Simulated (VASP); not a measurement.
# Mn3Cu (Pm-3m) in VASP: further runs

The runs below take Mn3Cu through single point, relaxation of cell and atoms, with PBEsol.

Program: VASP 6.6.1. These are calculated values, not measurements. Logs are shortened: lines on timing, memory, paths and dates and some standing lists are left out, and cuts for length are marked.

### 1 The cell of the first run

It takes space group Pm-3m (No. 221, cubic). The conventional cell has a = 3.482 Å, b = 3.482 Å, c = 3.482 Å, α = 90.00°, β = 90.00°, γ = 90.00°. Within 3.3 Å of Mn (site symmetry 4/mmm) lie 8 Mn at 2.46 Å and 4 Cu at 2.46 Å. Within 3.3 Å of Cu (site symmetry m-3m) lie 12 Mn at 2.46 Å.

### 2 Single point, PBEsol

INCAR

```
SYSTEM = Mn3Cu
  PREC = Accurate
  ENCUT = 520
  EDIFF = 1E-6
  ISMEAR = 0
  SIGMA = 0.1
  LREAL = .FALSE.
  LASPH = .TRUE.
  NELM = 60
  ALGO = Fast
  ISIF = 2
  LWAVE = .FALSE.
  LCHARG = .TRUE.
  GGA = PS
  LELF = .TRUE.
  LVHAR = .TRUE.
  NBANDS = 33
```

KPOINTS

```
regular mesh
0
G
  12 12 12
  0 0 0
```

POSCAR

```
Mn3Cu
1.0
    3.4823879964      0.0000000000      0.0000000000
    0.0000000000      3.4823879964      0.0000000000
    0.0000000000      0.0000000000      3.4823879964
Mn Cu
3 1
Direct
    0.0000000000      0.5000000000      0.5000000000
    0.5000000000      0.0000000000      0.5000000000
    0.5000000000      0.5000000000      0.0000000000
    0.0000000000      0.0000000000      0.0000000000
```

Potentials or basis: VASP PAW PBE potentials, release 64 (Mn_pv, Cu).

Launch:

```sh
$ cat potpaw_PBE.64/Mn_pv/POTCAR potpaw_PBE.64/Cu/POTCAR > POTCAR
$ mpirun -np 1 vasp_std > vasp.out
```

OUTCAR:

```text
SYSTEM = Mn3Cu
   PREC = Accurate
   ENCUT = 520
   EDIFF = 1E-6
   ISMEAR = 0
   LREAL = .FALSE.
   LASPH = .TRUE.
   NELM = 60
   ISIF = 2
   GGA = PS

 ion  position               nearest neighbor table
   1  0.000  0.500  0.500-   2 2.46   3 2.46   4 2.46   3 2.46   4 2.46   2 2.46   4 2.46   4 2.46
                             2 2.46   3 2.46   3 2.46   2 2.46
   2  0.500  0.000  0.500-   1 2.46   3 2.46   4 2.46   3 2.46   4 2.46   1 2.46   3 2.46   3 2.46
                             1 2.46   4 2.46   4 2.46   1 2.46
   3  0.500  0.500  0.000-   1 2.46   2 2.46   4 2.46   1 2.46   2 2.46   2 2.46   4 2.46   2 2.46
                             1 2.46   4 2.46   1 2.46   4 2.46
   4  0.000  0.000  0.000-   1 2.46   2 2.46   3 2.46   1 2.46   2 2.46   1 2.46   3 2.46   1 2.46
                             2 2.46   3 2.46   2 2.46   3 2.46

  LATTYP: Found a simple cubic cell.
 ALAT       =     3.4823879964

  Lattice vectors:

 A1 = (   3.4823879964,   0.0000000000,   0.0000000000)
 A2 = (   0.0000000000,   3.4823879964,   0.0000000000)
 A3 = (   0.0000000000,   0.0000000000,   3.4823879964)

Analysis of symmetry for initial positions (statically):
=====================================================================
 Subroutine PRICEL returns:
 Original cell was already a primitive cell.

 Routine SETGRP: Setting up the symmetry group for a
 simple cubic supercell.

 Subroutine GETGRP returns: Found 48 space group operations
 (whereof 48 operations were pure point group operations)
 out of a pool of 48 trial point group operations.

The static configuration has the point symmetry O_h .

Analysis of symmetry for dynamics (positions and initial velocities):
=====================================================================
 Subroutine PRICEL returns:
 Original cell was already a primitive cell.

 Routine SETGRP: Setting up the symmetry group for a
 simple cubic supercell.

 Subroutine GETGRP returns: Found 48 space group operations
 (whereof 48 operations were pure point group operations)
 out of a pool of 48 trial point group operations.

The dynamic configuration has the point symmetry O_h .

 Subroutine INISYM returns: Found 48 space group operations
 (whereof 48 operations are pure point group operations),
 and found     1 'primitive' translations

----------------------------------------------------------------------------------------

                                     Primitive cell

  volume of cell :      42.2310

  direct lattice vectors                    reciprocal lattice vectors
     3.482387996  0.000000000  0.000000000     0.287159271  0.000000000  0.000000000
     0.000000000  3.482387996  0.000000000     0.000000000  0.287159271  0.000000000
     0.000000000  0.000000000  3.482387996     0.000000000  0.000000000  0.287159271

  length of vectors
     3.482387996  3.482387996  3.482387996     0.287159271  0.287159271  0.287159271

  position of ions in fractional coordinates (direct lattice)
     0.000000000  0.500000000  0.500000000
     0.500000000  0.000000000  0.500000000
     0.500000000  0.500000000  0.000000000
     0.000000000  0.000000000  0.000000000

  ion indices of the primitive-cell ions
   primitive index   ion index
                 1           1
                 2           2
                 3           3
                 4           4

----------------------------------------------------------------------------------------

 KPOINTS: regular mesh

Automatic generation of k-mesh.
 Grid dimensions read from file:
 generate k-points for:   12   12   12

 Generating k-lattice:

  Cartesian coordinates                     Fractional coordinates (reciprocal lattice)
     0.023929939  0.000000000  0.000000000     0.083333333  0.000000000  0.000000000
     0.000000000  0.023929939  0.000000000     0.000000000  0.083333333  0.000000000
     0.000000000  0.000000000  0.023929939     0.000000000  0.000000000  0.083333333

  Length of vectors
     0.023929939  0.023929939  0.023929939

  Shift w.r.t. Gamma in fractional coordinates (k-lattice)
     0.000000000  0.000000000  0.000000000

 Subroutine IBZKPT returns following result:
 ===========================================

 Found     84 irreducible k-points:

 Following reciprocal coordinates:
            Coordinates               Weight
  0.000000  0.000000  0.000000      1.000000
  0.083333  0.000000  0.000000      6.000000
  0.166667  0.000000  0.000000      6.000000
  0.250000  0.000000  0.000000      6.000000
  0.333333  0.000000  0.000000      6.000000
  0.416667  0.000000  0.000000      6.000000
[... 16 lines left out ...]
  0.333333  0.333333  0.000000     12.000000
  0.416667  0.333333  0.000000     24.000000
 [... further k-points ...]
   k-points           NKPTS =     84   k-points in BZ     NKDIM =     84   number of bands    NBANDS=     33
   number of dos      NEDOS =    301   number of ions     NIONS =      4
   total plane-waves  NPLWV =  21952
   dimension x,y,z NGX =    28 NGY =   28 NGZ =   28
   dimension x,y,z NGXF=    56 NGYF=   56 NGZF=   56
   ions per type =               3   1
   NGX,Y,Z   is equivalent  to a cutoff of  13.37, 13.37, 13.37 a.u.
   NGXF,Y,Z  is equivalent  to a cutoff of  26.73, 26.73, 26.73 a.u.
 SYSTEM =  Mn3Cu
   PREC   = accura    normal or accurate (medium, high low for compatibility)
   ISTART =      0    job   : 0-new  1-cont  2-samecut
   ICHARG =      2    charge: 1-file 2-atom 10-const
   ISPIN  =      1    spin polarized calculation?
   LNONCOLLINEAR =      F non collinear calculations
   LSORBIT =      F    spin-orbit coupling
   LASPH  =      T    aspherical Exc in radial PAW
   ENCUT  =  520.0 eV  38.22 Ry    6.18 a.u.   6.47  6.47  6.47*2*pi/ulx,y,z
   NELM   =     60;   NELMIN=  2; NELMDL= -5     # of ELM steps
   EDIFF  = 0.1E-05   stopping-criterion for ELM
   LREAL  =      F    real-space projection
   EDIFFG = 0.1E-04   stopping-criterion for IOM
   NSW    =      0    number of steps for IOM
   IBRION =     -1    ionic relax: 0-MD 1-quasi-New 2-CG
   NFREE  =      0    steps in history (QN), initial steepest desc. (CG)
   ISIF   =      2    stress and relaxation
   ISYM   =      2    0-nonsym 1-usesym 2-fastsym
   POTIM  = 0.5000    time-step for ionic-motion
   TEBEG  =    0.0;   TEEND  =   0.0 temperature during run
   PSTRESS=    0.0 pullay stress
   NELECT =      50.0000    total number of electrons
   NUPDOWN=      -1.0000    fix difference up-down
   EMIN   =  10.00;   EMAX   =-10.00  energy-range for DOS
   EFERMI =   0.00;   METHOD = LEGACY
   ISMEAR =     0;   SIGMA  =   0.10  broadening in eV -4-tet -1-fermi 0-gaus
   EFERMI_NEDOS =   21; number of points for ismear=-14 and -15
   IALGO  =     68    algorithm
   IMIX   =      4    mixing-type and parameters
     AMIX     =   0.40;   BMIX     =  1.00
     AMIX_MAG =   1.60;   BMIX_MAG =  1.00
  volume/ion in A,a.u.               =      10.56        71.25
  Fermi-wavevector in a.u.,A,eV,Ry     =   1.731893  3.272803 40.810031  2.999453
  Thomas-Fermi vector in A             =   2.806173
   LORBIT       =      0    0 simple, 1 ext, 2 COOP (PROOUT), +10 PAW based schemes
   GGA     = PS    functional components
   LHFCALC =     F    Hartree Fock is set to
   AEXX    =    0.0000 exact exchange contribution
   IVDW    =     0    specifies the selected vdW correction
   LEPSILON=     F    determine dielectric tensor
   LRPA    =     F    only Hartree local field effects (RPA)
 non-spin polarized calculation
 RMM-DIIS sequential band-by-band and
 Gauss-broadening in eV      SIGMA  =   0.10
  energy-cutoff  :      520.00
  volume of cell :       42.23
 maximum number of plane-waves:      1157
 NGX is ok and might be reduce to    28
   NGX = 13   NGY = 13   NGZ = 13

 number of electron      50.0000031 magnetization

 Free energy of the ion-electron system (eV)
  ---------------------------------------------------
  ext. energy  EPLUGINS =         0.00000000
  ---------------------------------------------------
  free energy    TOTEN  =       -32.47072650 eV

  energy without entropy =      -32.44011359  energy(sigma->0) =      -32.45542005

 E-fermi :  10.4221     XC(G=0): -14.1289

 val. band max:       10.4077695828   @ k =   0.4167   0.4167   0.1667
 cond. band min:      10.4229305591   @ k =   0.3333   0.1667   0.0833
 fundamental gap:      0.0151609764
 Fermi energy:        10.4221001261

 k-point     1 :       0.0000    0.0000    0.0000
  band No.  band energies     occupation
      1     -37.8775      2.00000
      2     -37.8775      2.00000
      3     -37.8775      2.00000
      4     -37.5436      2.00000
      5     -37.5436      2.00000
      6     -37.5436      2.00000
[... 25 lines left out ...]
     32      13.0595      0.00000
     33      13.0595      0.00000

 k-point     2 :       0.0833    0.0000    0.0000
  band No.  band energies     occupation
      1     -37.8722      2.00000
      2     -37.8722      2.00000
      3     -37.8693      2.00000
      4     -37.5453      2.00000
      5     -37.5453      2.00000
      6     -37.5443      2.00000
[... 25 lines left out ...]
     32      13.6313      0.00000
     33      13.6313      0.00000

 k-point     3 :       0.1667    0.0000    0.0000
  band No.  band energies     occupation
      1     -37.8569      2.00000
      2     -37.8569      2.00000
      3     -37.8453      2.00000
      4     -37.5505      2.00000
      5     -37.5505      2.00000
      6     -37.5462      2.00000
[... 25 lines left out ...]
     32      14.5882      0.00000
     33      14.5882      0.00000

 k-point     4 :       0.2500    0.0000    0.0000
  band No.  band energies     occupation
      1     -37.8340      2.00000
      2     -37.8340      2.00000
      3     -37.8066      2.00000
      4     -37.5597      2.00000
      5     -37.5597      2.00000
      6     -37.5489      2.00000
[... 673 lines left out ...]
     32      15.6402      0.00000
     33      15.9072      0.00000

 k-point    23 :       0.3333    0.3333    0.0000
  band No.  band energies     occupation
      1     -37.8473      2.00000
      2     -37.7377      2.00000
      3     -37.7263      2.00000
      4     -37.6459      2.00000
      5     -37.5798      2.00000
      6     -37.5566      2.00000
[... 25 lines left out ...]
     32      13.7304      0.00000
     33      16.5174      0.00000

 k-point    24 :       0.4167    0.3333    0.0000
  band No.  band energies     occupation
      1     -37.8351      2.00000
      2     -37.7776      2.00000
      3     -37.6955      2.00000
      4     -37.6222      2.00000
      5     -37.5867      2.00000
      6     -37.5780      2.00000
[... 25 lines left out ...]
     32      14.0582      0.00000
     33      15.5285      0.00000

 [... further k-points ...]
[... 5 lines left out ...]
  --------------------------------------------------------------------------------------
  -------------------------------------------------------------------------------------
  Total       -0.1445781     -0.1445781     -0.1445781     -0.0000000      0.0000000      0.0000000
  in kB       -5.4850648     -5.4850648     -5.4850648     -0.0000000      0.0000000      0.0000000
  external PRESSURE =      -5.4850648 kB  Pullay stress =       0.0000000 kB

 VOLUME and BASIS-vectors are now :
 -----------------------------------------------------------------------------
  energy-cutoff  :      520.00
  volume of cell :       42.23
      direct lattice vectors                 reciprocal lattice vectors
     3.482387996  0.000000000  0.000000000     0.287159271  0.000000000  0.000000000
     0.000000000  3.482387996  0.000000000     0.000000000  0.287159271  0.000000000
     0.000000000  0.000000000  3.482387996     0.000000000  0.000000000  0.287159271

 POSITION                                       TOTAL-FORCE (eV/Angst)
 -----------------------------------------------------------------------------------
      0.00000      1.74119      1.74119         0.000000      0.000000      0.000000
      1.74119      0.00000      1.74119         0.000000      0.000000      0.000000
      1.74119      1.74119      0.00000         0.000000      0.000000      0.000000
      0.00000      0.00000      0.00000         0.000000      0.000000      0.000000
 -----------------------------------------------------------------------------------
    total drift:                                0.000000      0.000000      0.000000

  FREE ENERGIE OF THE ION-ELECTRON SYSTEM (eV)
  ---------------------------------------------------
  free  energy   TOTEN  =       -32.4707265037 eV

  energy  without entropy=      -32.4401135915  energy(sigma->0) =      -32.45542005
```

It took 82 s on 1 thread of AMD EPYC 9R45 (Zen 5), shared host; peak memory 0.19 GiB.

What came out:

```yaml
Free_energy: -32.4707 eV
Pressure: -0.5 GPa
Band_gap_on_the_k_mesh: zero (bands 25 and 26 overlap by 1.35 eV)
```

Caveat: the PAW data sets were made with another functional, which shifts forces and pressure a little; the run has no spin polarisation. Spin polarisation is off, so any magnetic state and its effect on volume and gap are missing.

### 3 Single point, PBEsol

This run uses another cell than the first one, of 9.08 Å³/atom.

INCAR

```
PREC = Accurate
ENCUT = 520
EDIFF = 1E-6
ISMEAR = 0
SIGMA = 0.1
LREAL = F
LASPH = T
NELM = 60
ALGO = Fast
ISIF = 2
LWAVE = F
LCHARG = T
GGA = PS
LELF = T
LVHAR = T
NBANDS = 33
```

KPOINTS

```
regular mesh
0
Gamma
  12 12 12
```

POSCAR

```
Mn3Cu
1.0
    3.3116414332      0.0000000000      0.0000000000
    0.0000000000      3.3116414332      0.0000000000
    0.0000000000      0.0000000000      3.3116414332
Mn Cu
3 1
Direct
    0.0000000000      0.5000000000      0.5000000000
    0.5000000000      0.0000000000      0.5000000000
    0.5000000000      0.5000000000      0.0000000000
    0.0000000000      0.0000000000      0.0000000000
```

Potentials or basis: VASP PAW PBE potentials, release 64 (Mn_pv, Cu).

Launch:

```sh
$ cat potpaw_PBE.64/Mn_pv/POTCAR potpaw_PBE.64/Cu/POTCAR > POTCAR
$ mpirun -np 1 vasp_std > vasp.out
```

It took 71 s on 1 thread of AMD EPYC 9R45 (Zen 5), shared host; peak memory 0.18 GiB.

It converged, with:

| Quantity | Value |
| --- | --- |
| Free energy | -31.5740 eV |
| Pressure | 56.9 GPa |
| Band gap on the k mesh | zero (bands 25 and 26 overlap by 1.72 eV) |

Levels at points of the mesh, in eV from the Fermi level:
```tsv
k point	band 22	band 23	band 24	band 25	band 26	band 27	band 28	band 29
(0.00, 0.00, 0.00)	0.47	0.47	0.47	1.15	1.15	1.93	2.37	2.37
(0.50, 0.00, 0.00)	-1.27	-0.96	-0.93	-0.36	-0.09	-0.09	0.22	0.24
(0.50, 0.50, 0.00)	-2.77	-1.01	-1.01	-0.57	-0.57	-0.53	0.39	0.39
(0.50, 0.50, 0.50)	-0.56	-0.56	-0.56	0.38	0.38	0.38	0.60	0.77
```

Caveat: the cell stands under pressure; the PAW data sets were made with another functional, which shifts forces and pressure a little; the run has no spin polarisation.

### 4 Single point, PBEsol, collinear spin, ferromagnetic start

INCAR

```
SYSTEM = Mn3Cu
ALGO = Normal
EDIFF = 1E-7
ENCUT = 520
GGA = PS
ISIF = 2
ISMEAR = 0
ISPIN = 2
LASPH = .TRUE.
LCHARG = .FALSE.
LMAXMIX = 4
LORBIT = 11
LREAL = .FALSE.
LWAVE = .FALSE.
MAGMOM = 1.01 1.01 1.01 0
NBANDS = 37
NELM = 150
PREC = Accurate
SIGMA = 0.1
```

KPOINTS

```
k-points
0
G
  6 6 6
  0 0 0
```

POSCAR

```
Mn3Cu
1.0
    3.4817957339      0.0000000000      0.0000000000
    0.0000000000      3.4817957339      0.0000000000
    0.0000000000      0.0000000000      3.4817957339
Mn Cu
3 1
Direct
    0.0000000000      0.5000000000      0.5000000000
    0.5000000000      0.0000000000      0.5000000000
    0.5000000000      0.5000000000      0.0000000000
    0.0000000000      0.0000000000      0.0000000000
```

Launch:

```sh
$ cat potpaw_PBE.64/Mn_pv/POTCAR potpaw_PBE.64/Cu/POTCAR > POTCAR
$ mpirun -np 1 vasp_std > vasp.out
```

Run time: 43 s. Hardware: 1 thread of AMD EPYC 9R45 (Zen 5), shared host; peak memory 0.16 GiB.

Results (log left out):

| Item | Value |
| --- | --- |
| Free energy | -32.4763 eV |
| Pressure | -0.2 GPa |
| Net moment | 0.76 μB per cell |
| Site moments | Mn +0.26; Cu -0.02 μB |
| Valence electrons inside the program's atomic spheres | Mn 11.97; Cu 10.30 |

Levels at points of the mesh, in eV from the Fermi level:
Spin up:
| k point | band 22 | band 23 | band 24 | band 25 | band 26 | band 27 | band 28 | band 29 |
| --- | --- | --- | --- | --- | --- | --- | --- | --- |
| (0.00, 0.00, 0.00) | 0.29 | 0.29 | 0.29 | 0.72 | 0.72 | 1.42 | 1.84 | 1.84 |
| (0.50, 0.00, 0.00) | -1.11 | -0.90 | -0.86 | -0.47 | -0.12 | -0.12 | 0.05 | 0.10 |
| (0.50, 0.50, 0.00) | -2.29 | -0.88 | -0.88 | -0.60 | -0.60 | -0.52 | 0.25 | 0.27 |
| (0.50, 0.50, 0.50) | -0.47 | -0.47 | -0.47 | 0.12 | 0.12 | 0.12 | 0.32 | 0.53 |
Spin down:
| k point | band 23 | band 24 | band 25 | band 26 | band 27 | band 28 |
| --- | --- | --- | --- | --- | --- | --- |
| (0.00, 0.00, 0.00) | 0.46 | 0.46 | 1.18 | 1.18 | 1.74 | 2.03 |
| (0.50, 0.00, 0.00) | -0.67 | -0.63 | -0.06 | 0.06 | 0.06 | 0.26 |
| (0.50, 0.50, 0.00) | -0.74 | -0.74 | -0.24 | -0.21 | -0.21 | 0.45 |
| (0.50, 0.50, 0.50) | -0.45 | -0.45 | 0.40 | 0.50 | 0.50 | 0.50 |

Caveat: the PAW data sets were made with another functional, which shifts forces and pressure a little.

(Continued in part 2 of 2.)
